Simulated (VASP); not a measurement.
# ScSi23O48 (a cell with a defect) in VASP: single point with PBE

Aim: the single point of ScSi23O48 (a cell with a defect) with PBE.

Everything below comes from runs of VASP 6.6.1. Logs are shortened: lines on timing, memory, paths and dates and some standing lists are left out, and cuts for length are marked.

### 1 The cell of the first run

The cell holds a defect, 72 atoms: a = 10.042 Å, b = 10.042 Å, c = 11.019 Å, α = 90.00°, β = 90.00°, γ = 120.00°.

### 2 Single point, PBE

INCAR reads:

```
SYSTEM = ScSi23O48
ALGO = Normal
EDIFF = 1E-6
ENCUT = 520
GGA = PE
GGA_COMPAT = .False.
ISIF = 2
ISMEAR = -1
LASPH = .True.
LCHARG = .False.
LREAL = Auto
LWAVE = .False.
NBANDS = 238
NELECT = 390.0
NELM = 120
PREC = Accurate
SIGMA = 0.01
```

KPOINTS reads:

```
k-points
0
Gamma
  1 1 1
  0 0 0
```

POSCAR reads:

```
ScSi23O48
1.0
   10.0416380575      0.0000000000      0.0000000000
   -5.0208190287      8.6963136534      0.0000000000
    0.0000000000      0.0000000000     11.0185484178
Si O Sc
23 48 1
Direct
    0.0065226177      0.2387095867      0.1690708891
    0.2702173356      0.2698913625      0.0002419112
    0.2322916125     -0.0050691814      0.3231508089
   -0.0047835076      0.2319860343      0.6773302671
    0.2388893014      0.0062352346      0.8313057849
   -0.0095310311      0.7230451323      0.1661838813
    0.2563506884      0.7632251540     -0.0024936718
    0.2329269150      0.5209949998      0.3261900705
   -0.0007132933      0.7425589625      0.6681067712
    0.2593714966      0.7728196487      0.4963059324
    0.2350466343      0.4989078283      0.8335379005
    0.4992122311      0.2346805672      0.1669429862
    0.7634818930      0.2560944590      0.0029342843
    0.7428951240     -0.0009516900      0.3323439750
    0.5211814711      0.2326918291      0.6742415446
    0.7730177519      0.2590577762      0.5041940708
    0.7233080403     -0.0098000198      0.8342877476
    0.4992433625      0.7489445708      0.1597278077
    0.7579104170      0.7576570003      0.0002452885
    0.7329635395      0.4877177155      0.3376999422
    0.4880340512      0.7327450189      0.6627598871
    0.7518058999      0.7515110984      0.5002121434
    0.7491758534      0.4989783695      0.8406870641
    0.0774054936      0.3778335896      0.2688618498
    0.3075056215      0.4707987335      0.4333492356
    0.1389215831      0.2148728746      0.1051638342
    0.1988463955      0.1278825409      0.3688744803
    0.4290277591      0.2996638540      0.0645286115
    0.3648152005      0.0680197720      0.2175353390
    0.0684109509      0.3645045415      0.7829334450
    0.3000879115      0.4287327748      0.9359190909
    0.1281304216      0.1985638546      0.6314144065
    0.2150944244      0.1386246475      0.8952769978
    0.4709923246      0.3072565377      0.5670673825
    0.3779769017      0.0771342360      0.7314813341
    0.0749557557      0.8513620157      0.2713032727
    0.2960662357      0.9369090054      0.4370395756
    0.1180348829      0.6947253006      0.0974087341
    0.1960848772      0.6487946417      0.3842783738
    0.4213129342      0.8073152915      0.0589350738
    0.3601341674      0.5919440164      0.2176460574
    0.0794522202      0.8829116772      0.7653016295
    0.2805824747      0.9205600578      0.9372001248
    0.1275042815      0.7156222183      0.6004635004
    0.2105911053      0.6324991347      0.8936500263
    0.4154383937      0.7940270079      0.5589880656
    0.3561473873      0.5701467613      0.7209614684
    0.5703930398      0.3557962018      0.2795024532
    0.7943164507      0.4151101738      0.4414149509
    0.6328329236      0.2102107785      0.1068833607
    0.7158266971      0.1270992002      0.4001126798
    0.9209068886      0.2803993181      0.0631221082
    0.8831364357      0.0793283205      0.2350965476
    0.5921224060      0.3599860364      0.7827345136
    0.8073922414      0.4210250540      0.9415590755
    0.6490098582      0.1958593927      0.6162208637
    0.6950289321      0.1178413312      0.9029883304
    0.9370808672      0.2957754566      0.5635199459
    0.8517231334      0.0746338057      0.7292148725
    0.5834443707      0.8807955855      0.2628694809
    0.7862676212      0.9088080734      0.4323560326
    0.6201388200      0.7064887106      0.0988277421
    0.7013442907      0.6162451162      0.3995874349
    0.9136487955      0.7874169717      0.0688538882
    0.8602012863      0.5637510021      0.2289939646
    0.5640183968      0.8599679845      0.7714786061
    0.7876368425      0.9134349091      0.9316992174
    0.6166298348      0.7012043564      0.6008923205
    0.7069009301      0.6200431880      0.9015321061
    0.9091009833      0.7858507207      0.5680062841
    0.8811174442      0.5830878173      0.7375865943
    0.2796601037      0.2793832247      0.5001410596
```

Potentials or basis: VASP PAW PBE potentials, release 64 (Si, O, Sc_sv).

The run is started by

```
$ cat potpaw_PBE.64/Si/POTCAR potpaw_PBE.64/O/POTCAR potpaw_PBE.64/Sc_sv/POTCAR > POTCAR
$ mpirun -np 1 vasp_gam > vasp.out
```

OUTCAR:

```text
SYSTEM = ScSi23O48
   EDIFF = 1E-6
   ENCUT = 520
   GGA = PE
   ISIF = 2
   ISMEAR = -1
   LASPH = .True.
   LREAL = Auto
   NELECT = 390.0
   NELM = 120
   PREC = Accurate

 ion  position               nearest neighbor table
   1  0.007  0.239  0.169-  52 1.62  26 1.62  53 1.63  24 1.63  14 3.11   2 3.12   8 3.12  13 3.12

   2  0.270  0.270  0.000-  26 1.63  33 1.63  28 1.63  31 1.63  11 3.10  12 3.10   5 3.12   1 3.12

   3  0.232  0.995  0.323-  27 1.61  36 1.62  29 1.64  37 1.64  10 3.05  12 3.08   6 3.12
   4  0.995  0.232  0.677-  32 1.61  59 1.62  30 1.64  58 1.64  16 3.05  11 3.08  17 3.12
   5  0.239  0.006  0.831-  43 1.62  33 1.62  42 1.63  35 1.63   9 3.11   2 3.12  15 3.12   7 3.13

   6  0.990  0.723  0.166-  36 1.62  65 1.63  38 1.63  64 1.63   7 3.11   3 3.12  19 3.12  20 3.12

   7  0.256  0.763  0.998-  43 1.62  45 1.63  38 1.63  40 1.63  18 3.08   6 3.11   5 3.13  11 3.13
[... 77 lines left out ...]
  70  0.909  0.786  0.568-   9 1.62  22 1.62
  71  0.881  0.583  0.738-  23 1.62   9 1.63
  72  0.280  0.279  0.500-  34 1.94  25 1.94  27 1.96  32 1.96

  LATTYP: Found a hexagonal cell.
 ALAT       =    10.0416380575
 C/A-ratio  =     1.0972859562

  Lattice vectors:

 A1 = (  10.0416380575,   0.0000000000,   0.0000000000)
 A2 = (  -5.0208190287,   8.6963136534,   0.0000000000)
 A3 = (   0.0000000000,   0.0000000000,  11.0185484178)

Analysis of symmetry for initial positions (statically):
=====================================================================
 Subroutine PRICEL returns:
 Original cell was already a primitive cell.

 Routine SETGRP: Setting up the symmetry group for a
 hexagonal supercell.

 Subroutine GETGRP returns: Found  1 space group operations
 (whereof  1 operations were pure point group operations)
 out of a pool of 24 trial point group operations.

The static configuration has the point symmetry C_1 .

Analysis of symmetry for dynamics (positions and initial velocities):
=====================================================================
 Subroutine PRICEL returns:
 Original cell was already a primitive cell.

 Routine SETGRP: Setting up the symmetry group for a
 hexagonal supercell.

 Subroutine GETGRP returns: Found  1 space group operations
 (whereof  1 operations were pure point group operations)
 out of a pool of 24 trial point group operations.

The dynamic configuration has the point symmetry C_1 .

 Subroutine INISYM returns: Found  1 space group operations
 (whereof  1 operations are pure point group operations),
 and found     1 'primitive' translations

----------------------------------------------------------------------------------------

                                     Primitive cell

  volume of cell :     962.1973

  direct lattice vectors                    reciprocal lattice vectors
    10.041638058  0.000000000  0.000000000     0.099585346  0.057495626  0.000000000
    -5.020819029  8.696313653  0.000000000     0.000000000  0.114991253  0.000000000
     0.000000000  0.000000000 11.018548418     0.000000000  0.000000000  0.090756056

  length of vectors
    10.041638058 10.041638057 11.018548418     0.114991253  0.114991253  0.090756056

  position of ions in fractional coordinates (direct lattice)
     0.006522618  0.238709587  0.169070889
     0.270217336  0.269891362  0.000241911
     0.232291612  0.994930819  0.323150809
     0.995216492  0.231986034  0.677330267
     0.238889301  0.006235235  0.831305785
     0.990468969  0.723045132  0.166183881
[... 64 lines left out ...]
     0.881117444  0.583087817  0.737586594
     0.279660104  0.279383225  0.500141060

  ion indices of the primitive-cell ions
   primitive index   ion index
                 1           1
                 2           2
                 3           3
                 4           4
                 5           5
                 6           6
[... 64 lines left out ...]
                71          71
                72          72

----------------------------------------------------------------------------------------

 KPOINTS: k-points

Automatic generation of k-mesh.
 Grid dimensions read from file:
 generate k-points for:    1    1    1

 Generating k-lattice:

  Cartesian coordinates                     Fractional coordinates (reciprocal lattice)
     0.099585346  0.057495626  0.000000000     1.000000000  0.000000000  0.000000000
     0.000000000  0.114991253  0.000000000     0.000000000  1.000000000  0.000000000
     0.000000000  0.000000000  0.090756056     0.000000000  0.000000000  1.000000000

  Length of vectors
     0.114991253  0.114991253  0.090756056

  Shift w.r.t. Gamma in fractional coordinates (k-lattice)
     0.000000000  0.000000000  0.000000000

 Subroutine IBZKPT returns following result:
 ===========================================

 Found      1 irreducible k-points:

 Following reciprocal coordinates:
            Coordinates               Weight
  0.000000  0.000000  0.000000      1.000000
   k-points           NKPTS =      1   k-points in BZ     NKDIM =      1   number of bands    NBANDS=    238
   number of dos      NEDOS =    301   number of ions     NIONS =     72
   total plane-waves  NPLWV = 537600
   dimension x,y,z NGX =    80 NGY =   80 NGZ =   84
   dimension x,y,z NGXF=   160 NGYF=  160 NGZF=  168
   ions per type =              23  48   1
   NGX,Y,Z   is equivalent  to a cutoff of  13.24, 13.24, 12.67 a.u.
   NGXF,Y,Z  is equivalent  to a cutoff of  26.49, 26.49, 25.35 a.u.
 SYSTEM =  ScSi23O48
   PREC   = accura    normal or accurate (medium, high low for compatibility)
   ISTART =      0    job   : 0-new  1-cont  2-samecut
   ICHARG =      2    charge: 1-file 2-atom 10-const
   ISPIN  =      1    spin polarized calculation?
   LNONCOLLINEAR =      F non collinear calculations
   LSORBIT =      F    spin-orbit coupling
   LASPH  =      T    aspherical Exc in radial PAW
   ENCUT  =  520.0 eV  38.22 Ry    6.18 a.u.  18.67 18.67 20.49*2*pi/ulx,y,z
   NELM   =    120;   NELMIN=  2; NELMDL= -5     # of ELM steps
   EDIFF  = 0.1E-05   stopping-criterion for ELM
   LREAL  =      T    real-space projection
   EDIFFG = 0.1E-04   stopping-criterion for IOM
   NSW    =      0    number of steps for IOM
   IBRION =     -1    ionic relax: 0-MD 1-quasi-New 2-CG
   NFREE  =      0    steps in history (QN), initial steepest desc. (CG)
   ISIF   =      2    stress and relaxation
   ISYM   =      2    0-nonsym 1-usesym 2-fastsym
   POTIM  = 0.5000    time-step for ionic-motion
   TEBEG  =    0.0;   TEEND  =   0.0 temperature during run
   PSTRESS=    0.0 pullay stress
   NELECT =     390.0000    total number of electrons
   NUPDOWN=      -1.0000    fix difference up-down
   EMIN   =  10.00;   EMAX   =-10.00  energy-range for DOS
   EFERMI =   0.00;   METHOD = LEGACY
   ISMEAR =    -1;   SIGMA  =   0.01  broadening in eV -4-tet -1-fermi 0-gaus
   EFERMI_NEDOS =   21; number of points for ismear=-14 and -15
   IALGO  =     38    algorithm
   IMIX   =      4    mixing-type and parameters
     AMIX     =   0.40;   BMIX     =  1.00
     AMIX_MAG =   1.60;   BMIX_MAG =  1.00
  volume/ion in A,a.u.               =      13.36        90.18
  Fermi-wavevector in a.u.,A,eV,Ry     =   1.211551  2.289499 19.971387  1.467855
  Thomas-Fermi vector in A             =   2.347063
   LORBIT       =      0    0 simple, 1 ext, 2 COOP (PROOUT), +10 PAW based schemes
   GGA     = PE    functional components
   LHFCALC =     F    Hartree Fock is set to
   AEXX    =    0.0000 exact exchange contribution
   IVDW    =     0    specifies the selected vdW correction
   LEPSILON=     F    determine dielectric tensor
   LRPA    =     F    only Hartree local field effects (RPA)
 non-spin polarized calculation
  energy-cutoff  :      520.00
  volume of cell :      962.20
 maximum number of plane-waves:     12960
 NGX is ok and might be reduce to    80

 number of electron     389.9999977 magnetization

 Free energy of the ion-electron system (eV)
  ---------------------------------------------------
  ext. energy  EPLUGINS =         0.00000000
  ---------------------------------------------------
  free energy    TOTEN  =      -568.49470944 eV

  energy without entropy =     -568.47288086  energy(sigma->0) =     -568.48379515

 E-fermi :   0.5941     XC(G=0):  -8.9265

 val. band max:        0.5727884025   @ k =   0.0000   0.0000   0.0000
 cond. band min:       0.6090088771   @ k =   0.0000   0.0000   0.0000
 fundamental gap:      0.0362204746
 Fermi energy:         0.5941421969

 k-point     1 :       0.0000    0.0000    0.0000
  band No.  band energies     occupation
      1     -45.6406      2.00000
      2     -24.5000      2.00000
      3     -24.4694      2.00000
      4     -24.4602      2.00000
      5     -18.6696      2.00000
      6     -18.2986      2.00000
[... 199 lines left out ...]
    206       8.4855      0.00000
    207       8.5483      0.00000
 [bands above 207 left out]

------------------------ aborting loop because EDIFF is reached ----------------------------------------

  FORCE on cell =-STRESS in cart. coord.  units (eV):
  Direction    XX          YY          ZZ          XY          YZ          ZX
  --------------------------------------------------------------------------------------
  -------------------------------------------------------------------------------------
  Total       -0.1524863     -3.6814201     -1.4309132     -3.0527336     -0.3751326      0.6485701
  in kB       -0.2539086     -6.1300190     -2.3826471     -5.0831784     -0.6246421      1.0799493
  external PRESSURE =      -2.9221916 kB  Pullay stress =       0.0000000 kB

 VOLUME and BASIS-vectors are now :
 -----------------------------------------------------------------------------
  energy-cutoff  :      520.00
  volume of cell :      962.20
      direct lattice vectors                 reciprocal lattice vectors
    10.041638058  0.000000000  0.000000000     0.099585346  0.057495626  0.000000000
    -5.020819029  8.696313653  0.000000000     0.000000000  0.114991253  0.000000000
     0.000000000  0.000000000 11.018548418     0.000000000  0.000000000  0.090756056

 POSITION                                       TOTAL-FORCE (eV/Angst)
 -----------------------------------------------------------------------------------
     -1.13302      2.07589      1.86292         0.010630     -0.009003     -0.001088
      1.35835      2.34706      0.00267         0.005176      0.016125     -0.003923
     -2.66278      8.65223      3.56065         0.009406     -0.041800     -0.021106
      8.82884      2.01742      7.46320        -0.034368     -0.011133      0.014884
      2.36753      0.05422      9.15978        -0.015558      0.003901     -0.000023
      6.31565      6.28783      1.83111         0.010900     -0.019952      0.007359
[... 64 lines left out ...]
      5.92028      5.07071      8.12713        -0.010695      0.011420      0.005300
      1.40551      2.42960      5.51083        -0.002542      0.001933      0.003855
 -----------------------------------------------------------------------------------
    total drift:                                0.000842     -0.015479      0.000588

  FREE ENERGIE OF THE ION-ELECTRON SYSTEM (eV)
  ---------------------------------------------------
  free  energy   TOTEN  =      -568.4947094416 eV

  energy  without entropy=     -568.4728808636  energy(sigma->0) =     -568.48379515
```

Run time: 20 min. Hardware: 1 thread of Oxide Virtual Turin-like, shared host; peak memory 0.95 GiB.

What came out:

```yaml
Free_energy: -568.4947 eV
Largest_force: 0.062 eV/Å
```

Forces on the atoms (eV/Å):
```
Si   0.011 -0.009 -0.001
Si   0.005  0.016 -0.004
Si   0.009 -0.042 -0.021
Si  -0.034 -0.011  0.015
Si  -0.016  0.004  0.000
Si   0.011 -0.020  0.007
Si   0.008  0.007 -0.002
Si  -0.043  0.004 -0.045
Si   0.010 -0.010 -0.008
Si   0.007  0.007  0.013
Si  -0.013  0.003 -0.002
Si   0.013 -0.015  0.001
Si   0.003  0.009  0.003
Si  -0.015 -0.005  0.011
Si   0.022 -0.032  0.045
Si   0.005  0.011 -0.013
Si  -0.018  0.006 -0.003
Si   0.000 -0.012  0.002
Si   0.000  0.003 -0.007
Si  -0.008  0.002  0.002
Si   0.008 -0.011 -0.003
Si   0.007  0.013  0.001
Si  -0.016 -0.001 -0.002
O    0.013  0.001  0.001
O    0.007  0.035  0.016
O   -0.001  0.011 -0.006
O   -0.037  0.011 -0.020
O    0.001 -0.011 -0.002
O   -0.009  0.004  0.006
O    0.007 -0.007 -0.005
O   -0.010 -0.007  0.003
O    0.024 -0.027  0.022
O    0.012  0.006  0.008
O    0.033  0.021 -0.016
O   -0.004  0.014  0.004
O    0.018  0.009  0.000
O   -0.009 -0.004 -0.006
O   -0.003  0.014 -0.005
O    0.009  0.001 -0.004
O   -0.002 -0.014  0.003
O   -0.010  0.005  0.007
O    0.012 -0.007 -0.004
O   -0.010 -0.002 -0.009
O   -0.002  0.015 -0.005
O    0.010 -0.001  0.009
O   -0.004 -0.010  0.006
O   -0.009  0.003  0.006
O    0.005 -0.005 -0.005
O   -0.009 -0.009 -0.006
O   -0.010  0.010 -0.010
O    0.013  0.007  0.008
O    0.003 -0.009  0.009
O   -0.008  0.008  0.004
O    0.010 -0.008 -0.006
O   -0.007 -0.010 -0.003
O   -0.006  0.007  0.001
O    0.011  0.003  0.000
O    0.003 -0.009  0.007
O   -0.004  0.019  0.000
O    0.013 -0.002 -0.007
O   -0.010 -0.009 -0.009
O   -0.002  0.015 -0.007
O    0.014  0.008  0.006
O    0.005 -0.011  0.007
O   -0.010  0.008  0.002
O    0.012 -0.004 -0.005
O   -0.010 -0.006 -0.002
O   -0.001  0.016 -0.005
O    0.014  0.005  0.007
O   -0.007 -0.014  0.006
O   -0.011  0.011  0.005
Sc  -0.003  0.002  0.004
```

Levels at points of the mesh, in eV from the Fermi level:
| k point | band 193 | band 194 | band 195 | band 196 | band 197 | band 198 |
| --- | --- | --- | --- | --- | --- | --- |
| (0.00, 0.00, 0.00) | -0.11 | -0.02 | -0.02 | 0.01 | 5.72 | 6.48 |

Caveat: the k points lie up to 0.72 Å⁻¹ apart; the cell carries a net charge on a neutralising background, which shifts energy and pressure; the cell is charged against a uniform background, so pressure and absolute levels hang on convention.
